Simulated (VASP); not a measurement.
# LiBeAl (P3m1) in VASP: a series of runs

Runs on LiBeAl. Level: PBE. Tasks: single point, relaxation of cell and atoms.

All numbers are computed with VASP 6.6.1; they aren't measurements. Logs are shortened: lines on timing, memory, paths and dates and some standing lists are left out, and cuts for length are marked.

## (1) The cell of the first run

Symmetry: P3m1, No. 156, trigonal system. The conventional cell has a = 2.694 Å, b = 2.694 Å, c = 6.483 Å, α = 90.00°, β = 90.00°, γ = 120.00°. Li (site symmetry 3m) has 3 Be at 2.63 Å and 6 Li at 2.69 Å and 3 Al at 2.82 Å within 3.5 Å. Be (site symmetry 3m) has 3 Al at 2.54 Å and 3 Li at 2.63 Å and 6 Be at 2.69 Å within 3.4 Å. Within 3.4 Å of Al (site symmetry 3m) lie 3 Be at 2.54 Å and 6 Al at 2.69 Å and 3 Li at 2.82 Å.

## (2) Single point, PBE

Input file INCAR:

```
SYSTEM = LiBeAl
PREC = Accurate
ENCUT = 520
EDIFF = 1E-6
ISMEAR = 0
SIGMA = 0.1
LREAL = .False.
LASPH = .True.
NELM = 100
ALGO = Normal
ISIF = 2
LWAVE = .False.
LCHARG = .False.
GGA = PE
NBANDS = 11
```

Input file KPOINTS:

```
regular mesh
0
Gamma
  18 18 8
  0 0 0
```

Input file POSCAR:

```
LiBeAl
1.0
    2.6937900924      0.0000000000      0.0000000000
   -1.3468950462      2.3328906525      0.0000000000
    0.0000000000      0.0000000000      6.4832523178
Li Be Al
1 1 1
Direct
    0.6666666667      0.3333333333      0.6639046956
    0.0000000000      0.0000000000      0.9903272459
    0.3333333333      0.6666666667      0.3009610285
```

Potentials or basis: VASP PAW PBE potentials, release 64 (Li_sv, Be, Al).

The run is started by

```bash
> cat potpaw_PBE.64/Li_sv/POTCAR potpaw_PBE.64/Be/POTCAR potpaw_PBE.64/Al/POTCAR > POTCAR
> mpirun -np 1 vasp_std > vasp.out
```

OUTCAR:

```text
SYSTEM = LiBeAl
   PREC = Accurate
   ENCUT = 520
   EDIFF = 1E-6
   ISMEAR = 0
   LREAL = .False.
   LASPH = .True.
   NELM = 100
   ISIF = 2
   GGA = PE

 ion  position               nearest neighbor table
   1  0.667  0.333  0.664-   3 2.82   3 2.82   3 2.82
   2  0.000  0.000  0.990-   3 2.54   3 2.54   3 2.54
   3  0.333  0.667  0.301-   2 2.54   2 2.54   2 2.54   1 2.82   1 2.82   1 2.82

  LATTYP: Found a hexagonal cell.
 ALAT       =     2.6937900924
 C/A-ratio  =     2.4067399817

  Lattice vectors:

 A1 = (   2.6937900924,   0.0000000000,   0.0000000000)
 A2 = (  -1.3468950462,   2.3328906525,   0.0000000000)
 A3 = (   0.0000000000,   0.0000000000,   6.4832523178)

Analysis of symmetry for initial positions (statically):
=====================================================================
 Subroutine PRICEL returns:
 Original cell was already a primitive cell.

 Routine SETGRP: Setting up the symmetry group for a
 hexagonal supercell.

 Subroutine GETGRP returns: Found  6 space group operations
 (whereof  6 operations were pure point group operations)
 out of a pool of 24 trial point group operations.

The static configuration has the point symmetry C_3v.

Analysis of symmetry for dynamics (positions and initial velocities):
=====================================================================
 Subroutine PRICEL returns:
 Original cell was already a primitive cell.

 Routine SETGRP: Setting up the symmetry group for a
 hexagonal supercell.

 Subroutine GETGRP returns: Found  6 space group operations
 (whereof  6 operations were pure point group operations)
 out of a pool of 24 trial point group operations.

The dynamic configuration has the point symmetry C_3v.

 Subroutine INISYM returns: Found  6 space group operations
 (whereof  6 operations are pure point group operations),
 and found     1 'primitive' translations

----------------------------------------------------------------------------------------

                                     Primitive cell

  volume of cell :      40.7428

  direct lattice vectors                    reciprocal lattice vectors
     2.693790092  0.000000000  0.000000000     0.371224173  0.214326376  0.000000000
    -1.346895046  2.332890653  0.000000000     0.000000000  0.428652753  0.000000000
     0.000000000  0.000000000  6.483252318     0.000000000  0.000000000  0.154243573

  length of vectors
     2.693790092  2.693790092  6.483252318     0.428652753  0.428652753  0.154243573

  position of ions in fractional coordinates (direct lattice)
     0.666666667  0.333333333  0.663904696
     0.000000000  0.000000000  0.990327246
     0.333333333  0.666666667  0.300961028

  ion indices of the primitive-cell ions
   primitive index   ion index
                 1           1
                 2           2
                 3           3

----------------------------------------------------------------------------------------

 KPOINTS: regular mesh

Automatic generation of k-mesh.
 Grid dimensions read from file:
 generate k-points for:   18   18    8

 Generating k-lattice:

  Cartesian coordinates                     Fractional coordinates (reciprocal lattice)
     0.020623565  0.011907021  0.000000000     0.055555556 -0.000000000  0.000000000
     0.000000000  0.023814042  0.000000000     0.000000000  0.055555556  0.000000000
     0.000000000  0.000000000  0.019280447     0.000000000  0.000000000  0.125000000

  Length of vectors
     0.023814042  0.023814042  0.019280447

  Shift w.r.t. Gamma in fractional coordinates (k-lattice)
     0.000000000  0.000000000  0.000000000

 Subroutine IBZKPT returns following result:
 ===========================================

 Found    266 irreducible k-points:

 Following reciprocal coordinates:
            Coordinates               Weight
  0.000000  0.000000  0.000000      1.000000
  0.055556 -0.000000  0.000000      6.000000
  0.111111 -0.000000  0.000000      6.000000
  0.166667 -0.000000  0.000000      6.000000
  0.222222 -0.000000  0.000000      6.000000
[... 48 lines left out ...]
      4       1.0924      2.00000
      5       8.4590      0.00000
      6      10.6878      0.00000
      7      15.9752      0.00000
      8      15.9752      0.00000
      9      19.3974      0.00000
     10      19.3974      0.00000
     11      20.6059      0.00000

 k-point     2 :       0.0556   -0.0000    0.0000
  band No.  band energies     occupation
      1     -40.9123      2.00000
      2      -4.9776      2.00000
      3      -0.8278      2.00000
      4       1.1572      2.00000
      5       8.5260      0.00000
      6      10.7033      0.00000
      7      15.4677      0.00000
      8      15.7084      0.00000
      9      18.4168      0.00000
     10      19.0770      0.00000
     11      20.0072      0.00000

 k-point     3 :       0.1111   -0.0000    0.0000
  band No.  band energies     occupation
      1     -40.9080      2.00000
      2      -4.7373      2.00000
      3      -0.6110      2.00000
      4       1.3511      2.00000
      5       8.7212      0.00000
      6      10.7296      0.00000
      7      14.1333      0.00000
      8      15.0875      0.00000
      9      16.8687      0.00000
     10      18.4610      0.00000
     11      19.0435      0.00000

 k-point     4 :       0.1667   -0.0000    0.0000
  band No.  band energies     occupation
      1     -40.9014      2.00000
      2      -4.3382      2.00000
      3      -0.2505      2.00000
      4       1.6728      2.00000
      5       9.0111      0.00000
      6      10.6330      0.00000
      7      12.5805      0.00000
      8      14.3667      0.00000
      9      15.1881      0.00000
     10      17.7305      0.00000
     11      17.7871      0.00000
[... 239 lines left out ...]
 k-point    22 :       0.2778    0.1111    0.0000
  band No.  band energies     occupation
      1     -40.8742      2.00000
      2      -1.9794      2.00000
      3       1.8594      2.00000
      4       3.5299      2.00000
      5       6.3285      0.00000
      6       9.5984      0.00000
      7      10.2135      0.00000
      8      11.0535      0.00000
      9      12.1745      0.00000
     10      13.6196      0.00000
     11      13.8476      0.00000

 k-point    23 :       0.3333    0.1111    0.0000
  band No.  band energies     occupation
      1     -40.8680      2.00000
      2      -0.9782      2.00000
      3       2.6526      2.00000
      4       4.1457      2.00000
      5       4.9294      1.91083
      6       8.2802      0.00000
      7       9.7277      0.00000
      8      10.2329      0.00000
      9      12.5256      0.00000
     10      13.3734      0.00000
     11      13.9845      0.00000

 k-point    24 :       0.3889    0.1111    0.0000
  band No.  band energies     occupation
      1     -40.8639      2.00000
      2       0.1550      2.00000
      3       2.6294      2.00000
      4       4.1458      2.00000
      5       5.1138      0.36382
      6       6.9380      0.00000
      7       8.9669      0.00000
      8       9.8271      0.00000
      9      12.9805      0.00000
     10      13.2858      0.00000
     11      14.5630      0.00000

 [... further k-points ...]
[... 5 lines left out ...]
  --------------------------------------------------------------------------------------
  -------------------------------------------------------------------------------------
  Total       -0.0159975     -0.0159975     -0.0027125      0.0000000     -0.0000000     -0.0000000
  in kB       -0.6290902     -0.6290902     -0.1066674      0.0000000     -0.0000000     -0.0000000
  external PRESSURE =      -0.4549492 kB  Pullay stress =       0.0000000 kB

 VOLUME and BASIS-vectors are now :
 -----------------------------------------------------------------------------
  energy-cutoff  :      520.00
  volume of cell :       40.74
      direct lattice vectors                 reciprocal lattice vectors
     2.693790092  0.000000000  0.000000000     0.371224173  0.214326376  0.000000000
    -1.346895046  2.332890653  0.000000000     0.000000000  0.428652753  0.000000000
     0.000000000  0.000000000  6.483252318     0.000000000  0.000000000  0.154243573

 POSITION                                       TOTAL-FORCE (eV/Angst)
 -----------------------------------------------------------------------------------
      1.34690      0.77763      4.30426         0.000000     -0.000000     -0.001785
      0.00000      0.00000      6.42054        -0.000000      0.000000     -0.000274
     -0.00000      1.55526      1.95121        -0.000000      0.000000      0.002059
 -----------------------------------------------------------------------------------
    total drift:                                0.000002     -0.000001      0.000115

  FREE ENERGIE OF THE ION-ELECTRON SYSTEM (eV)
  ---------------------------------------------------
  free  energy   TOTEN  =        -8.8154570529 eV

  energy  without entropy=       -8.8104992909  energy(sigma->0) =       -8.81297817
```

Run time: 30 s. Hardware: 1 thread of Intel Xeon 6975P-C (Granite Rapids), shared host; peak memory 0.24 GiB.

What came out:

```yaml
Free_energy: -8.8155 eV
Band_gap_on_the_k_mesh: zero (band 4 reaches 5.79 eV, above the bottom of band 5 at 4.71 eV)
```

Forces in eV/Å, atoms in the order of the input:
```
Li   0.000  0.000 -0.002
Be   0.000  0.000  0.000
Al   0.000  0.000  0.002
```

Levels at points of the mesh, in eV from the Fermi level:
```csv
k point,band 2,band 3,band 4,band 5,band 6,band 7
"(0.00, 0.00, 0.00)",-10.11,-5.95,-3.96,3.41,5.64,10.93
"(0.50, 0.00, 0.00)",-4.01,-3.73,-0.65,0.23,0.96,3.50
"(0.00, 0.00, 0.50)",-10.08,-6.42,-2.67,0.68,10.45,10.96
"(0.50, 0.00, 0.50)",-4.02,-3.57,-1.35,-0.23,3.09,4.43
```

Caveat: the cutoff is under 1.25 times the usual one of these potentials, so pressure, stress and relaxed cells hold a basis-set (Pulay) error.

## (3) Relaxation of cell and atoms, PBE

This run uses another cell than the first one, of 13.74 Å³/atom, 1.011 times its volume.

Input file INCAR:

```
SYSTEM = LiBeAl
ALGO = Normal ; EDIFF = 1E-6
EDIFFG = -0.01 ; ENCUT = 600
GGA = PE ; IBRION = 2
ISIF = 3 ; ISMEAR = 0
LASPH = .True. ; LCHARG = .False.
LREAL = .False. ; LWAVE = .False.
NELM = 100 ; NSW = 100
PREC = Accurate ; SIGMA = 0.1
```

Input file KPOINTS:

```
k-points
0
Gamma
  18 18 8
  0 0 0
```

Input file POSCAR:

```
LiBeAl
1.0
    2.7199855831      0.0000000000      0.0000000000
   -1.3599927915      2.3555766129      0.0000000000
    0.0000000000      0.0000000000      6.4318757054
Li Be Al
1 1 1
Direct
    0.6666666667      0.3333333333      0.6615320722
    0.0000000000      0.0000000000      0.9952265023
    0.3333333333      0.6666666667      0.2984343955
```

Potentials or basis: VASP PAW PBE potentials, release 64 (Li_sv, Be, Al).

The run is started by

```bash
> cat potpaw_PBE.64/Li_sv/POTCAR potpaw_PBE.64/Be/POTCAR potpaw_PBE.64/Al/POTCAR > POTCAR
> mpirun -np 1 vasp_std > vasp.out
```

Wall time 1.7 min (1 thread of Intel Xeon 6975P-C (Granite Rapids), shared host); peak memory 0.28 GiB.

It converged, with:

```
Free energy                            : -8.8159 eV
Relaxed volume                         : 13.56 Å³/atom
Relaxed cell                           : a = 2.692 Å, b = 2.692 Å, c = 6.482 Å, α = 90.00°, β = 90.00°, γ = 120.00°
Space group after relaxing (to 0.05 Å) : P3m1 (No. 156)
Energy gained by relaxing              : 3.4 meV/atom
Ionic steps                            : 7
Pressure after relaxing                : 0.0 GPa
Largest force after relaxing           : 0.008 eV/Å
Band gap on the k mesh                 : zero (band 4 reaches 5.80 eV, above the bottom of band 5 at 4.72 eV)
```

Forces in eV/Å, atoms in the order of the input:
```
Li   0.000  0.000  0.008
Be   0.000  0.000  0.000
Al   0.000  0.000 -0.008
```

The path:
```csv
step,energy change (eV),largest force (eV/Å),pressure (GPa),volume (Å³)
1,0.0000,0.2056,-0.30,41.21
2,-0.0070,0.1349,-0.25,41.05
3,-0.0090,0.0720,-0.16,40.91
4,-0.0097,0.0456,-0.07,40.80
5,-0.0100,0.0142,0.07,40.64
6,-0.0100,0.0151,0.07,40.64
7,-0.0101,0.0082,-0.01,40.69
```

Final structure:
```
Li Be Al
1.0
     2.69243    0.00000    0.00000
    -1.34621    2.33171    0.00000
     0.00000    0.00000    6.48181
Li Be Al
1 1 1
Cartesian
  1.3462 0.7772 4.3014
  0.0000 0.0000 6.4191
  0.0000 1.5545 1.9526
```

Levels at points of the mesh, in eV from the Fermi level:
| k point | band 1 | band 2 | band 3 | band 4 | band 5 | band 6 | band 7 | band 8 |
| --- | --- | --- | --- | --- | --- | --- | --- | --- |
| (0.00, 0.00, 0.00) | -45.96 | -10.11 | -5.96 | -3.96 | 3.41 | 5.63 | 10.94 | 10.94 |
| (0.50, 0.00, 0.00) | -45.91 | -4.01 | -3.73 | -0.66 | 0.23 | 0.96 | 3.50 | 6.93 |
| (0.00, 0.00, 0.50) | -45.96 | -10.08 | -6.43 | -2.67 | 0.67 | 10.44 | 10.98 | 10.98 |
| (0.50, 0.00, 0.50) | -45.91 | -4.03 | -3.57 | -1.35 | -0.23 | 3.09 | 4.43 | 4.88 |

Caveat: the cutoff is under 1.25 times the usual one of these potentials, so pressure, stress and relaxed cells hold a basis-set (Pulay) error.

## (4) Single point, PBE

This run uses another cell than the first one, of 13.74 Å³/atom, 1.011 times its volume.

Input file INCAR:

```
SYSTEM = LiBeAl
PREC = Accurate
ENCUT = 520
EDIFF = 1E-7
ISMEAR = 0
SIGMA = 0.1
LREAL = .False.
LASPH = .True.
NELM = 100
ALGO = Normal
ISIF = 2
LWAVE = .False.
LCHARG = .False.
GGA = PE
NBANDS = 11
```

Input file KPOINTS:

```
Automatic mesh
0
Gamma
  6 6 4
  0 0 0
```

POSCAR, as its differences from that of step 3:

```diff
@@ -9,3 +9,3 @@
     0.6666666667      0.3333333333      0.6615320722
-    0.0000000000      0.0000000000      0.9952265023
+    0.0000000000      0.0000000000     -0.0047734977
     0.3333333333      0.6666666667      0.2984343955
```

The run is started by

```bash
> cat potpaw_PBE.64/Li_sv/POTCAR potpaw_PBE.64/Be/POTCAR potpaw_PBE.64/Al/POTCAR > POTCAR
> mpirun -np 1 vasp_std > vasp.out
```

Wall time 4.3 s (1 thread of Intel Xeon 6975P-C (Granite Rapids), shared host); peak memory 0.14 GiB.

The run converged. Its results:

```
Free energy            : -8.9003 eV
Largest force          : 0.020 eV/Å
Band gap on the k mesh : zero (band 4 reaches 4.99 eV, above the bottom of band 5 at 4.76 eV)
```

Forces on the atoms (eV/Å):
```
Li   0.000  0.000  0.006
Be   0.000  0.000 -0.020
Al   0.000  0.000  0.015
```

Levels at points of the mesh, in eV from the Fermi level:
```tsv
k point	band 1	band 2	band 3	band 4	band 5	band 6	band 7	band 8	band 9
(0.00, 0.00, 0.00)	-45.98	-9.86	-5.68	-3.76	3.90	5.88	10.68	10.68	14.22
(0.50, 0.00, 0.00)	-45.93	-3.85	-3.66	-0.48	0.36	1.08	3.63	6.75	8.46
(0.00, 0.00, 0.50)	-45.98	-9.82	-6.20	-2.39	0.99	10.71	10.72	10.72	12.37
(0.50, 0.00, 0.50)	-45.93	-3.87	-3.49	-1.24	-0.08	3.26	4.65	5.06	6.86
```

Caveat: the k points lie up to 0.44 Å⁻¹ apart; the cutoff is under 1.25 times the usual one of these potentials, so pressure, stress and relaxed cells hold a basis-set (Pulay) error.

## (5) Relaxation of cell and atoms, PBE

This run uses another cell than the first one, of 15.28 Å³/atom, 1.125 times its volume.

Input file INCAR:

```
PREC = Accurate
ENCUT = 600
EDIFF = 1E-7
ISMEAR = 0
SIGMA = 0.1
LREAL = F
LASPH = T
NELM = 100
ALGO = Normal
ISIF = 3
LWAVE = F
LCHARG = F
GGA = PE
IBRION = 2
NSW = 90
EDIFFG = -0.04
```

Input file KPOINTS:

```
regular mesh
0
Gamma
  6 6 4
```

Input file POSCAR:

```
LiBeAl
1.0
    2.9198950400      0.0000000000      0.0000000000
   -1.4599475200      2.5287032800      0.0000000000
    0.0000000000      0.0000000000      6.2091272200
Li Be Al
1 1 1
Direct
    0.6666666700      0.3333333300      0.6659011200
    0.0000000000      0.0000000000      0.0000000000
    0.3333333300      0.6666666700      0.2892918500
```

The run is started by

```bash
> cat potpaw_PBE.64/Li_sv/POTCAR potpaw_PBE.64/Be/POTCAR potpaw_PBE.64/Al/POTCAR > POTCAR
> mpirun -np 1 vasp_std > vasp.out
```

Run time: 19 s. Hardware: 1 thread of Intel Xeon 6975P-C (Granite Rapids), shared host; peak memory 0.17 GiB.

The run converged. Its results:

```yaml
Free_energy: -8.9031 eV
Relaxed_volume: 13.71 Å³/atom
Relaxed_cell: a = 2.721 Å, b = 2.721 Å, c = 6.416 Å, α = 90.00°, β = 90.00°, γ = 120.00°
Space_group_after_relaxing_to_0.05_Å: P3m1 (No. 156)
Energy_gained_by_relaxing: 76.3 meV/atom
Ionic_steps: 7
Pressure_after_relaxing: 0.1 GPa
Largest_force_after_relaxing: 0.017 eV/Å
Band_gap_on_the_k_mesh: zero (band 4 reaches 5.01 eV, above the bottom of band 5 at 4.76 eV)
```

Forces on the atoms (eV/Å):
```
Li   0.000  0.000 -0.017
Be   0.000  0.000  0.014
Al   0.000  0.000  0.002
```

Stress tensor (GPa, compression positive):
```
0.06 0.00 0.00
0.00 0.06 0.00
0.00 0.00 0.20
```

The path:
```tsv
step	energy change (eV)	largest force (eV/Å)	pressure (GPa)	volume (Å³)
1	0.0000	0.4602	-3.57	45.85
2	-0.1673	0.3082	-2.30	43.58
3	-0.2259	0.1167	-0.23	41.45
4	-0.2261	0.1141	-0.42	41.61
5	-0.2278	0.0824	-0.08	41.34
6	-0.2283	0.0654	0.29	41.07
7	-0.2289	0.0165	0.10	41.14
```

Final structure:
```
Li Be Al
1.0
     2.72107    0.00000    0.00000
    -1.36054    2.35652    0.00000
     0.00000    0.00000    6.41640
Li Be Al
1 1 1
Direct
  0.66667 0.33333 0.66234
  0.00000 0.00000 0.99428
  0.33333 0.66667 0.29857
```

Levels at points of the mesh, in eV from the Fermi level:
```
           k point  band 2  band 3  band 4  band 5  band 6  band 7
(0.00, 0.00, 0.00)   -9.85   -5.66   -3.75    3.93    5.97   10.68
(0.50, 0.00, 0.00)   -3.84   -3.65   -0.47    0.36    1.08    3.64
(0.00, 0.00, 0.50)   -9.81   -6.20   -2.37    1.02   10.72   10.72
(0.50, 0.00, 0.50)   -3.86   -3.48   -1.24   -0.08    3.27    4.67
```

Caveat: the k points lie up to 0.44 Å⁻¹ apart in the final cell; the cutoff is under 1.25 times the usual one of these potentials, so pressure, stress and relaxed cells hold a basis-set (Pulay) error.

## (6) The runs side by side

| task | cell | k mesh | cutoff (eV) | gap on the mesh (eV) | pressure (GPa) | relaxed volume (Å³/atom) | largest force (eV/Å) |
| --- | --- | --- | --- | --- | --- | --- | --- |
| single point | a = 2.694, b = 2.694, c = 6.483 Å, angles 90.0, 90.0, 120.0°, 3 atoms | 18 × 18 × 8 | 520 | none | - | - | - |
| relaxation of cell and atoms | relaxed from a = 2.720, b = 2.720, c = 6.432 Å, angles 90.0, 90.0, 120.0°, 3 atoms | 18 × 18 × 8 | 600 | none | 0.0 | 13.56 | 0.01 |
| single point | a = 2.720, b = 2.720, c = 6.432 Å, angles 90.0, 90.0, 120.0°, 3 atoms | 6 × 6 × 4 | 520 | none | - | - | 0.02 |
| relaxation of cell and atoms | relaxed from a = 2.920, b = 2.920, c = 6.209 Å, angles 90.0, 90.0, 120.0°, 3 atoms | 6 × 6 × 4 | 600 | none | 0.1 | 13.71 | 0.02 |

Alike in all rows: level PBE; potentials or basis VASP PAW PBE potentials, release 64 (Li_sv, Be, Al); no spin polarisation; smearing gaussian 0.1 eV.

Caveats: some runs use coarse meshes; the cutoff is under 1.25 times the usual one of these potentials, so pressure, stress and relaxed cells hold a basis-set (Pulay) error.

Total energies depend on the potentials used, so only differences within one code and one set of settings carry meaning.
